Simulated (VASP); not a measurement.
Cd, 2 atoms in the cell. Symmetry: P6_3/mmc, No. 194, hexagonal system. Conventional cell: a = 2.901 Å, b = 2.901 Å, c = 5.069 Å, α = 90.00°, β = 90.00°, γ = 120.00°. Cd (site symmetry -6m2) has 12 Cd at 2.90 to 3.04 Å within 3.8 Å. 

```yaml
Program: VASP 6.6.1
Task: elastic constants
Functional: PBEsol
Potentials_or_basis: VASP PAW PBE potentials, release 64 (Cd)
Cutoff: 500 eV
k_mesh: 18 × 18 × 8
Occupations: fermi-dirac, width 0.1 eV
Spin: no spin polarisation
Dipole_correction: no
Ions_in_elastic_constants: relaxed
Further_INCAR_settings: ALGO = Normal; EDIFF = 1e-08; IBRION = 6; POTIM = 0.015; NSW = 1; ISIF = 3
```

Potentials or basis: VASP PAW PBE potentials, release 64 (Cd).

Run with:

```sh
$ cat potpaw_PBE.64/Cd/POTCAR > POTCAR
$ mpirun -np 1 vasp_std > vasp.out
```

Hardware: 1 thread of Oxide Virtual Turin-like Processor (shared host).

**Question.** How long does it take, and how much memory?

**Answer.** Run time: 38 min on 1 thread of Oxide Virtual Turin-like Processor (shared host), peak memory 0.71 GiB. Counts: scf iterations 161, k points 185.
